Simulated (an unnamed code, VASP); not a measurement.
## Y in VASP and in the unnamed code

Contents of INCAR:

```
PREC     = Accurate       # precision mode
ENCUT    = 520            # plane-wave cutoff, eV
EDIFF    = 1E-8           # SCF threshold, eV
ISMEAR   = -1             # smearing method
SIGMA    = 0.08           # smearing width, eV
LREAL    = F              # projectors in reciprocal space
LASPH    = T              # aspherical terms in the spheres
NELM     = 60             # most SCF steps
ALGO     = Normal         # electronic algorithm
ISIF     = 2              # what is computed and relaxed
LWAVE    = F              # write WAVECAR
LCHARG   = F              # write CHGCAR
GGA      = PE             # functional
LEFG     = T            
NBANDS   = 18             # bands
```

File KPOINTS:

```
Automatic mesh
0
Gamma
  14 14 8
```

File POSCAR:

```
Y
1.0
    3.7081630104      0.0000000000      0.0000000000
   -1.8540815052      3.2113633683      0.0000000000
    0.0000000000      0.0000000000      5.6947520381
Y
2
Direct
    0.3333333333      0.6666666667      0.2500000000
    0.6666666667      0.3333333333      0.7500000000
```

Input for the unnamed code:

```yaml
crystal:
  lattice:
    - [3.7081630104, 0.0, 0.0]
    - [-1.8540815052, 3.2113633683, 0.0]
    - [0.0, 0.0, 5.6947520381]
  atoms:
    - { symbol: "Y", position: [0.3333333333, 0.6666666667, 0.25] }
    - { symbol: "Y", position: [0.6666666667, 0.3333333333, 0.75] }
kpoints:
  mp_grid: { grid: [14, 14, 8] }
scf:
  occupations: { method: fermi_dirac, width: 0.08 }
hamiltonian:
  xc: pbe
  pseudopotentials: { kind: paw }
output:
  forces: true
  stress: true
  eigenvalues: true
  efg: { contact_densities: true }
```

Change from the starting cell: x and y stretched by +1.5 %, z held, PAW files.

Alike in both runs: task electric field gradients; functional PBE; k mesh 14 × 14 × 8; occupations fermi-dirac, width 0.08 eV; no spin polarisation.

|  | VASP | unnamed code |
| --- | --- | --- |
| version | VASP 6.6.1 | unnamed code |
| potentials or method | VASP PAW PBE potentials, release 64 (Y_sv) | PAW with the unnamed code's default frozen-core files, scalar-relativistic |
| plane-wave cutoff (eV) | 520 | 420 |
| valence electrons in the cell | 22 | 22 |

The unnamed code gave:

| Property | Result |
| --- | --- |
| pressure (GPa) | -1.2 |
| traceless stress, the component that is largest in VASP (GPa) | 0.54 |
| size of Vzz on the site where it differs most (V/Å²) | 33.9 |

Which values does VASP return?

Pressure (GPa): -1.3; traceless stress, the component that is largest in VASP (GPa): 0.54; size of Vzz on the site where it differs most (V/Å²): 32.2.

With one functional, cell and mesh, what is left measures potentials, basis and numerics.
